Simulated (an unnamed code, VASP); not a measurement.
## One calculation of Mg, two programs

```xyz
4
Lattice="5.7609 -1.6133 0.0000 5.7609 1.6133 0.0000 0.0000 0.0000 5.2604" Properties=species:S:1:pos:R:3 pbc="T T T"
Mg    7.3032    0.8067    3.9453
Mg    4.2186    0.8067    3.9453
Mg    7.3032   -0.8067    1.3151
Mg    4.2186   -0.8067    1.3151
```

Alike in both runs: functional PBE; k mesh 12 × 12 × 8; occupations gaussian, width 0.1 eV; no spin polarisation.

The unnamed code relaxed the structure, and its values are those at the end. VASP's run is a single point on that final structure, the one shown.

|  | VASP | unnamed code |
| --- | --- | --- |
| version | VASP 6.6.1 | unnamed code |
| potentials or method | VASP PAW PBE potentials, release 64 (Mg), cutoff 520 eV | scalar-relativistic, plane waves, PAW |
| valence electrons in the cell | 8 | 40 |

VASP gave:

```
gap on the k mesh at the Fermi level (eV) : none
pressure (GPa)                            : -0.1
```

Problem. Estimate the unnamed code's values.

Solution. gap on the k mesh at the Fermi level (eV): none; pressure (GPa): 0.0.

A gap of «none» marks a metal or a gap that the smearing closes. VASP's potentials hold 8 valence electrons a cell and the unnamed code's 40, so a difference there can come from the potentials and not from the codes.

Cost of the runs:

- unnamed code: 26 s of wall time on 2 threads of an Intel Xeon 6975P-C (Granite Rapids), started by `dft run input.yaml --threads 2 --pin off --max-ram 5120MiB --backend cpu --events-out ev --progress --plain --runs-dir out`.

Each time is that of a single run on a shared host, so it is rough. The unnamed code's time covers its whole relaxation, of 4 steps. The unnamed code was a development build. These times show the scale of the cost.
